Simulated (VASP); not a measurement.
# TePt2 (P6/mmm) in VASP: notebook

Runs on TePt2. Level: PBE. Tasks: single point, relaxation of cell and atoms.

All numbers are computed with VASP 6.6.1; they aren't measurements. Logs are shortened: lines on timing, memory, paths and dates and some standing lists are left out, and cuts for length are marked.

### 1 The cell of the first run

The structure is hexagonal, space group P6/mmm (No. 191). The conventional cell has a = 2.943 Å, b = 2.943 Å, c = 7.926 Å, α = 90.00°, β = 90.00°, γ = 120.00°. Within 3.5 Å of Te (site symmetry 6/mmm) lie 2 Pt at 2.66 Å and 6 Te at 2.94 Å. Within 3.4 Å of Pt (site symmetry 6mm) lie 7 Pt at 2.60 to 2.94 Å and 1 Te at 2.66 Å.

The cell was generated, and may not be a known phase.

### 2 Single point, PBE

INCAR reads:

```
ALGO     = Normal         # electronic algorithm
EDIFF    = 1E-6           # SCF threshold, eV
ENCUT    = 500            # plane-wave cutoff, eV
GGA      = PE             # functional
GGA_COMPAT= False        
ISIF     = 2              # what is computed and relaxed
ISMEAR   = 0              # smearing method
LASPH    = True           # aspherical terms in the spheres
LCHARG   = False          # write CHGCAR
LREAL    = False          # projectors in reciprocal space
LWAVE    = False          # write WAVECAR
NBANDS   = 20             # bands
NELM     = 120            # most SCF steps
PREC     = Accurate       # precision mode
SIGMA    = 0.2            # smearing width, eV
```

KPOINTS reads:

```
k-points
0
Gamma
  7 7 3
```

POSCAR reads:

```
TePt2
1.0
    2.9430550198      0.0000000000      0.0000000000
   -1.4715275099      2.5487604119      0.0000000000
    0.0000000000      0.0000000000      7.9257164153
Te Pt
1 2
Direct
    0.0000000000      0.0000000000      0.5000000000
    0.0000000000      0.0000000000      0.1641786538
    0.0000000000      0.0000000000      0.8358213462
```

Potentials or basis: VASP PAW PBE potentials, release 64 (Te, Pt).

Command:

```bash
> cat potpaw_PBE.64/Te/POTCAR potpaw_PBE.64/Pt/POTCAR > POTCAR
> mpirun -np 1 vasp_std > vasp.out
```

OUTCAR:

```text
EDIFF = 1E-6
   ENCUT = 500
   GGA = PE
   ISIF = 2
   ISMEAR = 0
   LASPH = True
   LREAL = False
   NELM = 120
   PREC = Accurate

 ion  position               nearest neighbor table
   1  0.000  0.000  0.500-   2 2.66   3 2.66
   2  0.000  0.000  0.164-   3 2.60   1 2.66
   3  0.000  0.000  0.836-   2 2.60   1 2.66

  LATTYP: Found a hexagonal cell.
 ALAT       =     2.9430550198
 C/A-ratio  =     2.6930235289

  Lattice vectors:

 A1 = (   2.9430550198,   0.0000000000,   0.0000000000)
 A2 = (  -1.4715275099,   2.5487604119,   0.0000000000)
 A3 = (   0.0000000000,   0.0000000000,   7.9257164153)

Analysis of symmetry for initial positions (statically):
=====================================================================
 Subroutine PRICEL returns:
 Original cell was already a primitive cell.

 Routine SETGRP: Setting up the symmetry group for a
 hexagonal supercell.

 Subroutine GETGRP returns: Found 24 space group operations
 (whereof 24 operations were pure point group operations)
 out of a pool of 24 trial point group operations.

The static configuration has the point symmetry D_6h.

Analysis of symmetry for dynamics (positions and initial velocities):
=====================================================================
 Subroutine PRICEL returns:
 Original cell was already a primitive cell.

 Routine SETGRP: Setting up the symmetry group for a
 hexagonal supercell.

 Subroutine GETGRP returns: Found 24 space group operations
 (whereof 24 operations were pure point group operations)
 out of a pool of 24 trial point group operations.

The dynamic configuration has the point symmetry D_6h.

 Subroutine INISYM returns: Found 24 space group operations
 (whereof 24 operations are pure point group operations),
 and found     1 'primitive' translations

----------------------------------------------------------------------------------------

                                     Primitive cell

  volume of cell :      59.4519

  direct lattice vectors                    reciprocal lattice vectors
     2.943055020  0.000000000  0.000000000     0.339782978  0.196173794  0.000000000
    -1.471527510  2.548760412  0.000000000     0.000000000  0.392347588  0.000000000
     0.000000000  0.000000000  7.925716415     0.000000000  0.000000000  0.126171559

  length of vectors
     2.943055020  2.943055020  7.925716415     0.392347588  0.392347588  0.126171559

  position of ions in fractional coordinates (direct lattice)
     0.000000000  0.000000000  0.500000000
     0.000000000  0.000000000  0.164178654
     0.000000000  0.000000000  0.835821346

  ion indices of the primitive-cell ions
   primitive index   ion index
                 1           1
                 2           2
                 3           3

----------------------------------------------------------------------------------------

 KPOINTS: k-points

Automatic generation of k-mesh.
 Grid dimensions read from file:
 generate k-points for:    7    7    3

 Generating k-lattice:

  Cartesian coordinates                     Fractional coordinates (reciprocal lattice)
     0.048540425  0.028024828  0.000000000     0.142857143  0.000000000  0.000000000
     0.000000000  0.056049655  0.000000000     0.000000000  0.142857143  0.000000000
     0.000000000  0.000000000  0.042057186     0.000000000  0.000000000  0.333333333

  Length of vectors
     0.056049655  0.056049655  0.042057186

  Shift w.r.t. Gamma in fractional coordinates (k-lattice)
     0.000000000  0.000000000  0.000000000

 Subroutine IBZKPT returns following result:
 ===========================================

 Found     16 irreducible k-points:

 Following reciprocal coordinates:
            Coordinates               Weight
  0.000000  0.000000  0.000000      1.000000
  0.142857  0.000000  0.000000      6.000000
  0.285714 -0.000000  0.000000      6.000000
  0.428571 -0.000000  0.000000      6.000000
  0.142857  0.142857  0.000000      6.000000
  0.285714  0.142857  0.000000     12.000000
[... 8 lines left out ...]
  0.428571  0.142857  0.333333     12.000000
  0.285714  0.285714  0.333333     12.000000
   k-points           NKPTS =     16   k-points in BZ     NKDIM =     16   number of bands    NBANDS=     20
   number of dos      NEDOS =    301   number of ions     NIONS =      3
   total plane-waves  NPLWV =  34560
   dimension x,y,z NGX =    24 NGY =   24 NGZ =   60
   dimension x,y,z NGXF=    48 NGYF=   48 NGZF=  120
   ions per type =               1   2
   NGX,Y,Z   is equivalent  to a cutoff of  13.56, 13.56, 12.59 a.u.
   NGXF,Y,Z  is equivalent  to a cutoff of  27.11, 27.11, 25.17 a.u.
 SYSTEM =  unknown system
   PREC   = accura    normal or accurate (medium, high low for compatibility)
   ISTART =      0    job   : 0-new  1-cont  2-samecut
   ICHARG =      2    charge: 1-file 2-atom 10-const
   ISPIN  =      1    spin polarized calculation?
   LNONCOLLINEAR =      F non collinear calculations
   LSORBIT =      F    spin-orbit coupling
   LASPH  =      T    aspherical Exc in radial PAW
   ENCUT  =  500.0 eV  36.75 Ry    6.06 a.u.   5.37  5.37 14.45*2*pi/ulx,y,z
   NELM   =    120;   NELMIN=  2; NELMDL= -5     # of ELM steps
   EDIFF  = 0.1E-05   stopping-criterion for ELM
   LREAL  =      F    real-space projection
   EDIFFG = 0.1E-04   stopping-criterion for IOM
   NSW    =      0    number of steps for IOM
   IBRION =     -1    ionic relax: 0-MD 1-quasi-New 2-CG
   NFREE  =      0    steps in history (QN), initial steepest desc. (CG)
   ISIF   =      2    stress and relaxation
   ISYM   =      2    0-nonsym 1-usesym 2-fastsym
   POTIM  = 0.5000    time-step for ionic-motion
   TEBEG  =    0.0;   TEEND  =   0.0 temperature during run
   PSTRESS=    0.0 pullay stress
   NELECT =      26.0000    total number of electrons
   NUPDOWN=      -1.0000    fix difference up-down
   EMIN   =  10.00;   EMAX   =-10.00  energy-range for DOS
   EFERMI =   0.00;   METHOD = LEGACY
   ISMEAR =     0;   SIGMA  =   0.20  broadening in eV -4-tet -1-fermi 0-gaus
   EFERMI_NEDOS =   21; number of points for ismear=-14 and -15
   IALGO  =     38    algorithm
   IMIX   =      4    mixing-type and parameters
     AMIX     =   0.40;   BMIX     =  1.00
     AMIX_MAG =   1.60;   BMIX_MAG =  1.00
  volume/ion in A,a.u.               =      19.82       133.73
  Fermi-wavevector in a.u.,A,eV,Ry     =   1.242636  2.348242 21.009362  1.544145
  Thomas-Fermi vector in A             =   2.376982
   LORBIT       =      0    0 simple, 1 ext, 2 COOP (PROOUT), +10 PAW based schemes
   GGA     = PE    functional components
   LHFCALC =     F    Hartree Fock is set to
   AEXX    =    0.0000 exact exchange contribution
   IVDW    =     0    specifies the selected vdW correction
   LEPSILON=     F    determine dielectric tensor
   LRPA    =     F    only Hartree local field effects (RPA)
 non-spin polarized calculation
 Gauss-broadening in eV      SIGMA  =   0.20
  energy-cutoff  :      500.00
  volume of cell :       59.45
 maximum number of plane-waves:      1565
 NGX is ok and might be reduce to    24
   NGX = 11   NGY = 11   NGZ = 29

 number of electron      25.9999998 magnetization

 Free energy of the ion-electron system (eV)
  ---------------------------------------------------
  ext. energy  EPLUGINS =         0.00000000
  ---------------------------------------------------
  free energy    TOTEN  =       -14.28378081 eV

  energy without entropy =      -14.22601419  energy(sigma->0) =      -14.25489750

 E-fermi :   9.1716     XC(G=0): -11.7775

 val. band max:        9.1412661033   @ k =   0.4286  -0.0000   0.0000
 cond. band min:       9.2729110128   @ k =   0.2857   0.1429   0.3333
 fundamental gap:      0.1316449095
 Fermi energy:         9.1716416796

 k-point     1 :       0.0000    0.0000    0.0000
  band No.  band energies     occupation
      1      -6.2984      2.00000
      2       1.7910      2.00000
      3       2.3438      2.00000
      4       4.2575      2.00000
      5       4.7997      2.00000
      6       6.5066      2.00000
[... 12 lines left out ...]
     19      20.7502      0.00000
     20      20.7502      0.00000

 k-point     2 :       0.1429    0.0000    0.0000
  band No.  band energies     occupation
      1      -5.8247      2.00000
      2       2.2548      2.00000
      3       2.9464      2.00000
      4       4.7132      2.00000
      5       4.8748      2.00000
      6       6.2438      2.00000
[... 12 lines left out ...]
     19      20.9293      0.00000
     20      22.5353      0.00000

 k-point     3 :       0.2857   -0.0000    0.0000
  band No.  band energies     occupation
      1      -4.4267      2.00000
      2       3.4178      2.00000
      3       4.0511      2.00000
      4       4.7630      2.00000
      5       5.2513      2.00000
      6       5.8003      2.00000
[... 12 lines left out ...]
     19      17.1993      0.00000
     20      19.2188      0.00000

 k-point     4 :       0.4286   -0.0000    0.0000
  band No.  band energies     occupation
      1      -2.3498      2.00000
      2       2.2345      2.00000
      3       4.3643      2.00000
      4       4.5371      2.00000
      5       5.1416      2.00000
      6       5.2083      2.00000
[... 12 lines left out ...]
     19      16.0563      0.00000
     20      16.7103      0.00000

 k-point     5 :       0.1429    0.1429    0.0000
  band No.  band energies     occupation
      1      -4.8871      2.00000
      2       3.0799      2.00000
      3       3.9367      2.00000
      4       4.9656      2.00000
      5       5.4748      2.00000
      6       5.8449      2.00000
[... 12 lines left out ...]
     19      19.5028      0.00000
     20      20.4004      0.00000

 k-point     6 :       0.2857    0.1429    0.0000
  band No.  band energies     occupation
      1      -3.0992      2.00000
      2       3.8024      2.00000
      3       4.3446      2.00000
      4       4.9114      2.00000
      5       5.5279      2.00000
      6       5.5653      2.00000
[... 12 lines left out ...]
     19      16.9658      0.00000
     20      18.6674      0.00000

 k-point     7 :       0.4286    0.1429    0.0000
  band No.  band energies     occupation
      1      -1.4705      2.00000
      2       1.8229      2.00000
      3       4.7702      2.00000
      4       5.0601      2.00000
      5       5.1897      2.00000
      6       5.5667      2.00000
[... 12 lines left out ...]
     19      17.4688      0.00000
     20      18.0054      0.00000
[... 93 lines left out ...]
 k-point    12 :       0.4286   -0.0000    0.3333
  band No.  band energies     occupation
      1      -2.3179      2.00000
      2       2.2981      2.00000
      3       3.6835      2.00000
      4       4.5059      2.00000
      5       4.7720      2.00000
      6       4.8962      2.00000
[... 12 lines left out ...]
     19      16.2947      0.00000
     20      17.2337      0.00000

 k-point    13 :       0.1429    0.1429    0.3333
  band No.  band energies     occupation
      1      -4.8707      2.00000
      2       2.4017      2.00000
      3       4.5071      2.00000
      4       5.1695      2.00000
      5       5.3212      2.00000
      6       5.8521      2.00000
[... 12 lines left out ...]
     19      19.5423      0.00000
     20      20.1049      0.00000

 k-point    14 :       0.2857    0.1429    0.3333
  band No.  band energies     occupation
      1      -3.0753      2.00000
      2       3.4928      2.00000
      3       4.1376      2.00000
      4       4.8827      2.00000
      5       5.1602      2.00000
      6       5.4568      2.00000
[... 12 lines left out ...]
     19      18.2101      0.00000
     20      18.6501      0.00000

 k-point    15 :       0.4286    0.1429    0.3333
  band No.  band energies     occupation
      1      -1.4246      2.00000
      2       1.8498      2.00000
      3       4.0279      2.00000
      4       4.8354      2.00000
      5       4.8439      2.00000
      6       5.2526      2.00000
[... 12 lines left out ...]
     19      16.8771      0.00000
     20      17.5225      0.00000

 k-point    16 :       0.2857    0.2857    0.3333
  band No.  band energies     occupation
      1      -1.2704      2.00000
      2       3.1384      2.00000
      3       4.2077      2.00000
      4       4.6068      2.00000
      5       5.1543      2.00000
      6       5.6266      2.00000
[... 12 lines left out ...]
     19      16.4035      0.00000
     20      18.2874      0.00000

------------------------ aborting loop because EDIFF is reached ----------------------------------------

  FORCE on cell =-STRESS in cart. coord.  units (eV):
  Direction    XX          YY          ZZ          XY          YZ          ZX
  --------------------------------------------------------------------------------------
  -------------------------------------------------------------------------------------
  Total       -0.0302788     -0.0302788     -0.0185150      0.0000000     -0.0000000      0.0000000
  in kB       -0.8159884     -0.8159884     -0.4989617      0.0000000     -0.0000000      0.0000000
  external PRESSURE =      -0.7103129 kB  Pullay stress =       0.0000000 kB

 VOLUME and BASIS-vectors are now :
 -----------------------------------------------------------------------------
  energy-cutoff  :      500.00
  volume of cell :       59.45
      direct lattice vectors                 reciprocal lattice vectors
     2.943055020  0.000000000  0.000000000     0.339782978  0.196173794  0.000000000
    -1.471527510  2.548760412  0.000000000     0.000000000  0.392347588  0.000000000
     0.000000000  0.000000000  7.925716415     0.000000000  0.000000000  0.126171559

 POSITION                                       TOTAL-FORCE (eV/Angst)
 -----------------------------------------------------------------------------------
      0.00000      0.00000      3.96286        -0.000000     -0.000000      0.000000
      0.00000      0.00000      1.30123         0.000000      0.000000      0.001984
      0.00000      0.00000      6.62448         0.000000     -0.000000     -0.001984
 -----------------------------------------------------------------------------------
    total drift:                               -0.000000      0.000000      0.000000

  FREE ENERGIE OF THE ION-ELECTRON SYSTEM (eV)
  ---------------------------------------------------
  free  energy   TOTEN  =       -14.2837808099 eV

  energy  without entropy=      -14.2260141866  energy(sigma->0) =      -14.25489750
```

Wall time 27 s (1 thread of Intel Xeon (Emerald Rapids), shared host); peak memory 0.18 GiB.

What came out:

```
Free energy            : -14.2838 eV
Pressure               : -0.1 GPa
Band gap on the k mesh : zero (bands 13 and 14 overlap by 1.06 eV)
```

Caveat: spin-orbit coupling is left out, which moves the levels of the heavy elements.

### 3 Relaxation of cell and atoms, PBE

This run uses another cell than the first one, of 23.58 Å³/atom.

INCAR reads:

```
ALGO = Normal
EDIFF = 1E-7
EDIFFG = -0.08
ENCUT = 500
GGA = PE
GGA_COMPAT = False
IBRION = 2
ISIF = 3
ISMEAR = 0
LASPH = True
LCHARG = False
LREAL = False
LWAVE = False
NELM = 120
NELMIN = 4
NSW = 36
PREC = Accurate
SIGMA = 0.2
```

KPOINTS is that of step 2.

POSCAR reads:

```
TePt2
1.0
    3.3346948400      0.0000000000      0.0000000000
   -1.6673474200      2.8879304400      0.0000000000
    0.0000000000      0.0000000000      7.3445934700
Te Pt
1 2
Direct
    0.0000000000      0.0000000000      0.5000000000
    0.0000000000      0.0000000000      0.1966522900
    0.0000000000      0.0000000000      0.8033477100
```

Potentials or basis: VASP PAW PBE potentials, release 64 (Te, Pt).

Command:

```bash
> cat potpaw_PBE.64/Te/POTCAR potpaw_PBE.64/Pt/POTCAR > POTCAR
> mpirun -np 1 vasp_std > vasp.out
```

It took 2.5 min on 1 thread of Intel Xeon (Emerald Rapids), shared host; peak memory 0.2 GiB.

It converged, with:

```
Free energy                           : -14.2864 eV
Relaxed volume                        : 19.85 Å³/atom
Relaxed cell                          : a = 2.948 Å, b = 2.948 Å, c = 7.914 Å, α = 90.00°, β = 90.00°, γ = 120.00°
Space group after relaxing (to 0.1 Å) : P6/mmm (No. 191)
Energy gained by relaxing             : 880.0 meV/atom
Ionic steps                           : 13
Pressure after relaxing               : -0.2 GPa
Largest force after relaxing          : 0.035 eV/Å
Band gap on the k mesh                : zero (bands 13 and 14 overlap by 1.07 eV)
```

Forces in eV/Å, atoms in the order of the input:
```
Te   0.000  0.000  0.000
Pt   0.000  0.000 -0.035
Pt   0.000  0.000  0.035
```

Stress tensor (GPa, compression positive):
```
-0.45  0.00  0.00
 0.00 -0.45  0.00
 0.00  0.00  0.22
```

Step by step:
```tsv
step	energy change (eV)	largest force (eV/Å)	pressure (GPa)	volume (Å³)
1	0.0000	6.1393	10.18	70.73
2	-0.4506	0.4444	-15.65	82.82
3	-0.6603	0.2654	-16.81	81.41
4	-0.9169	0.1387	-17.44	79.91
5	-1.5288	0.5073	-14.89	75.72
6	-1.4777	1.6493	-8.71	73.33
7	-1.5697	0.8068	-13.17	74.83
8	-2.6086	0.5570	-0.06	59.30
9	-2.6086	0.5565	-0.04	59.29
10	-2.6360	0.2241	0.94	59.02
11	-2.6364	0.1664	1.11	58.98
12	-2.6384	0.0457	-1.04	59.94
13	-2.6399	0.0349	-0.23	59.56
```

Final structure:
```xyz
3
Lattice="2.9479 0.0000 0.0000 -1.4739 2.5529 0.0000 0.0000 0.0000 7.9138" Properties=species:S:1:pos:R:3 pbc="T T T"
Te    0.0000    0.0000    3.9569
Pt    0.0000    0.0000    1.3018
Pt    0.0000    0.0000    6.6120
```

Levels at points of the mesh, in eV from the Fermi level:
| k point | band 10 | band 11 | band 12 | band 13 | band 14 | band 15 | band 16 | band 17 |
| --- | --- | --- | --- | --- | --- | --- | --- | --- |
| (0.00, 0.00, 0.00) | -1.79 | -1.79 | -0.63 | -0.63 | 2.05 | 4.02 | 5.88 | 5.88 |

Caveat: the volume moved by over 15 % at a fixed basis, so the end points are rough; spin-orbit coupling is left out, which moves the levels of the heavy elements; the relaxation stopped at a loose force limit of 0.08 eV/Å, so its end isn't a converged minimum.

### 4 Relaxation of cell and atoms, PBE

This run uses another cell than the first one, of 18.06 Å³/atom.

INCAR reads:

```
SYSTEM = TePt2
ALGO = Normal ; EDIFF = 1E-7
EDIFFG = -0.08 ; ENCUT = 500
GGA = PE ; GGA_COMPAT = .FALSE.
IBRION = 2 ; ISIF = 3
ISMEAR = 0 ; LASPH = .TRUE.
LCHARG = .FALSE. ; LREAL = .FALSE.
LWAVE = .FALSE. ; NELM = 120
NELMIN = 4 ; NSW = 36
PREC = Accurate ; SIGMA = 0.2
```

KPOINTS reads:

```
k-points
0
G
  6 6 5
  0 0 0
```

POSCAR reads:

```
TePt2
1.0
    3.9445821900      0.0000000000      0.0000000000
   -1.9722911000      3.4161083800      0.0000000000
    0.0000000000      0.0000000000      4.0212974000
Te Pt
1 2
Direct
    0.0000000000      0.0000000000      0.0000000000
    0.3333333300      0.6666666700      0.5000000000
    0.6666666700      0.3333333300      0.5000000000
```

Command:

```bash
> cat potpaw_PBE.64/Te/POTCAR potpaw_PBE.64/Pt/POTCAR > POTCAR
> mpirun -np 1 vasp_std > vasp.out
```

Wall time 3.7 min (1 thread of Intel Xeon 8481C, shared host); peak memory 0.18 GiB.

It converged, with:

| Quantity | Value |
| --- | --- |
| Free energy | -14.3800 eV |
| Relaxed volume | 20.16 Å³/atom |
| Relaxed cell | a = 4.459 Å, b = 4.459 Å, c = 3.513 Å, α = 90.00°, β = 90.00°, γ = 120.00° |
| Space group after relaxing (to 0.1 Å) | P6/mmm (No. 191) |
| Pressure after relaxing | -0.3 GPa |
| Band gap on the k mesh | zero (bands 13 and 14 overlap by 1.05 eV) |

Stress tensor (GPa, compression positive):
```
-0.21  0.00  0.00
 0.00 -0.21  0.00
 0.00  0.00 -0.62
```

Final structure:
```
Te Pt
1.0
     4.45872    0.00000    0.00000
    -2.22936    3.86137    0.00000
     0.00000    0.00000    3.51291
Te Pt
1 2
Direct
  0.00000 0.00000 0.00000
  0.33333 0.66667 0.50000
  0.66667 0.33333 0.50000
```

Levels at points of the mesh, in eV from the Fermi level:
| k point | band 11 | band 12 | band 13 | band 14 | band 15 | band 16 |
| --- | --- | --- | --- | --- | --- | --- |
| (0.00, 0.00, 0.00) | -1.29 | -1.29 | -0.59 | 0.86 | 0.86 | 3.75 |
| (0.50, 0.00, 0.00) | -1.09 | -0.86 | -0.46 | 0.53 | 1.70 | 5.13 |

Caveat: spin-orbit coupling is left out, which moves the levels of the heavy elements.

[end of part 1 of 2]

The gap in the log of VASP goes by the Fermi energy; the results here count the filled bands.